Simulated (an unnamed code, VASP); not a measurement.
# Al8H in VASP and in the unnamed code

```
Al H
1.0
     5.71430    0.00000    0.00000
     0.00000    8.08124    0.00000
     0.00000    0.00000   22.24380
Al H
16 2
Cartesian
  1.4286 2.0203 4.0000
  1.4286 6.0609 4.0000
  4.2857 2.0203 4.0000
  4.2857 6.0609 4.0000
  0.0000 0.0000 5.4286
  0.0000 4.0406 5.4286
  2.8572 0.0000 5.4286
  2.8572 4.0406 5.4286
  1.4286 2.0203 6.9016
  1.4286 6.0609 6.9016
  4.2857 2.0203 6.9016
  4.2857 6.0609 6.9016
  0.0000 0.0000 8.2438
  0.0000 4.0406 8.2438
  2.8572 0.0000 8.2438
  2.8572 4.0406 8.2438
  4.2857 -0.4595 11.2438
  4.2857 0.4595 11.2438
```

Alike in both runs: task single point; functional PBE; k mesh 5 × 4 × 1; occupations gaussian, width 0.1 eV; no spin polarisation.

|  | VASP | unnamed code |
| --- | --- | --- |
| version | VASP 6.6.1 | unnamed code |
| potentials or method | VASP PAW PBE potentials, release 64 (Al, H) | scalar-relativistic, plane waves, PAW |
| plane-wave cutoff (eV) | 520 | 420 |
| valence electrons in the cell | 50 | 50 |

The unnamed code gave:

- gap on the k mesh at the Fermi level (eV): none
- rms of the force components (eV/Å): 0.684

Problem. What did VASP give for the same quantities?

Solution. gap on the k mesh at the Fermi level (eV): none; rms of the force components (eV/Å): 0.683.

Atom by atom the forces differ by 0.001 eV/Å (rms over components). A gap of «none» marks a metal or a gap that the smearing closes.

Time and hardware:

- unnamed code: 29 s of wall time on 1 thread of an Intel Xeon Platinum 8259CL (Skylake/Cascade Lake), started by `dft run input.yaml --threads 1 --pin off --max-ram 3072MiB --backend cpu --events-out ev --progress --plain --runs-dir out`.

Each time is that of a single run on a host shared with other jobs, which can slow it. A run may also have computed things that aren't shown. The unnamed code was a development build. These times show the scale of the cost.
